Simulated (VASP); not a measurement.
**TaCo: single point with LDA**

TaCo:

```xyz
2
Lattice="3.0129 0.0000 0.0000 0.0000 3.0129 0.0000 0.0000 0.0000 3.0129" Properties=species:S:1:pos:R:3 pbc="T T T"
Ta    0.0000    0.0000    0.0000
Co    1.5064    1.5064    1.5064
```

```
Program                : VASP 6.6.1
Task                   : single point
Functional             : LDA
Potentials or basis    : VASP PAW LDA potentials, release 64 (Ta_pv, Co)
Cutoff                 : 600 eV
k mesh                 : 9 × 9 × 9
Occupations            : fermi-dirac, width 0.15 eV
Spin                   : collinear spin, ferromagnetic start
Starting moments       : [0.0, 2.5] μB
Dipole correction      : no
Further INCAR settings : ALGO = Normal; EDIFF = 1e-06; NBANDS = 21
```

- Pressure: -3.3 GPa
- Band gap on the k mesh: zero (filled and empty bands overlap)
- Net moment: 0.00 μB per cell
- Valence electrons inside the program's atomic spheres: Ta 8.94; Co 8.50

Levels at points of the mesh, in eV from the Fermi level:
Spin up:
| k point | band 6 | band 7 | band 8 | band 9 | band 10 | band 11 | band 12 | band 13 | band 14 | band 15 |
| --- | --- | --- | --- | --- | --- | --- | --- | --- | --- | --- |
| (0.00, 0.00, 0.00) | -4.84 | -1.80 | -1.80 | -1.80 | 0.58 | 0.58 | 4.39 | 4.39 | 4.39 | 8.61 |
Spin down:
```
           k point  band 6  band 7  band 8  band 9  band 10  band 11  band 12  band 13  band 14  band 15
(0.00, 0.00, 0.00)   -4.84   -1.80   -1.80   -1.80     0.58     0.58     4.39     4.39     4.39     8.61
```

Run time: 39 s on 1 thread of Intel Xeon 8481C (shared host), peak memory 0.16 GiB.

Caveat: the cell stands under tension; the moments typed at the start vanished in this run; spin-orbit coupling is left out, which moves the levels of the heavy elements.
